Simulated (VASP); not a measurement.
Input of a VASP 6.6.1 run:

INCAR

```
SYSTEM = TiTe2
  PREC = Accurate
  ENCUT = 500
  EDIFF = 1E-6
  ISMEAR = 0
  SIGMA = 0.1
  LREAL = .FALSE.
  LASPH = .TRUE.
  NELM = 120
  ALGO = Normal
  ISIF = 2
  LWAVE = .FALSE.
  LCHARG = .FALSE.
  GGA = PE
  IVDW = 12
  NBANDS = 19
  GGA_COMPAT = .FALSE.
```

The input KPOINTS:

```
Automatic mesh
0
G
  12 12 6
  0 0 0
```

File POSCAR:

```
TiTe2
1.0
    3.6962848713      0.0000000000      0.0000000000
   -1.8481424356      3.2010765981      0.0000000000
    0.0000000000      0.0000000000      6.3828329778
Ti Te
1 2
Direct
    0.0000000000      0.0000000000      0.0000000000
    0.6666666667      0.3333333333      0.2711838249
    0.3333333333      0.6666666667      0.7288161751
```

Potentials or basis: VASP PAW PBE potentials, release 64 (Ti_sv, Te).

Launch:

```sh
$ cat potpaw_PBE.64/Ti_sv/POTCAR potpaw_PBE.64/Te/POTCAR > POTCAR
$ mpirun -np 1 vasp_std > vasp.out
```

(1) What does it give for the pressure?

(2) What does it give for the band gap on the k mesh?

## Answers

(1) 0.0 GPa.

(2) zero (bands 12 and 13 overlap by 0.84 eV).

Caveat: spin-orbit coupling is left out, which moves the levels of the heavy elements.

The PBE+D3(BJ) single point behind this (3 atoms in its input) needed 1.7 min (wall time) on one MPI rank of Intel Xeon (Emerald Rapids). The host was shared with other jobs.
